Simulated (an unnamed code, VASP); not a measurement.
LuTa2 in VASP and in the unnamed code

```
CELL_PARAMETERS angstrom
4.92996 0.00000 0.00000
-2.46498 4.26947 0.00000
0.00000 0.00000 5.85939
ATOMIC_POSITIONS crystal
Lu 0.33333 0.66667 0.25000
Lu 0.66667 0.33333 0.75000
Ta 0.33333 0.66667 0.75000
Ta 0.66667 0.33333 0.25000
Ta 0.00000 0.00000 0.00000
Ta 0.00000 0.00000 0.50000
```

Change from the starting cell: species swapped into the Ti2Ga type (P6_3/mmc, No. 194).

Alike in both runs: functional PBE; k mesh 12 × 12 × 6; occupations gaussian, width 0.1 eV; no spin polarisation.

The unnamed code relaxed the structure, and its values are those at the end. VASP's run is a single point on that final structure, the one shown.

```csv
,VASP,unnamed code
version,VASP 6.6.1,unnamed code
potentials or method,"VASP PAW PBE potentials, release 64 (Lu, Ta_pv)","scalar-relativistic, plane waves, PAW"
plane-wave cutoff (eV),520,420
valence electrons in the cell,94,102
```

The unnamed code gave:

- gap on the k mesh at the Fermi level (eV): none
- pressure (GPa): 0.0

What did VASP give for the same quantities?

gap on the k mesh at the Fermi level (eV): none; pressure (GPa): 0.5.

A gap of «none» marks a metal or a gap that the smearing closes. VASP's potentials hold 94 valence electrons a cell and the unnamed code's 102, so a difference there can come from the potentials and not from the codes.

Spin-orbit coupling is off throughout.

How long it took:

- unnamed code: 151 s of wall time on 1 thread of an Arm Neoverse V2, started by `dft run input.yaml --threads 1 --pin off --max-ram 2560MiB --backend cpu --events-out ev --progress --plain --runs-dir out`.

Each run was timed once on a host shared with other jobs, which can slow it. The unnamed code's time covers its whole relaxation, of 4 steps. The unnamed code was a development build. These times show the scale of the cost.
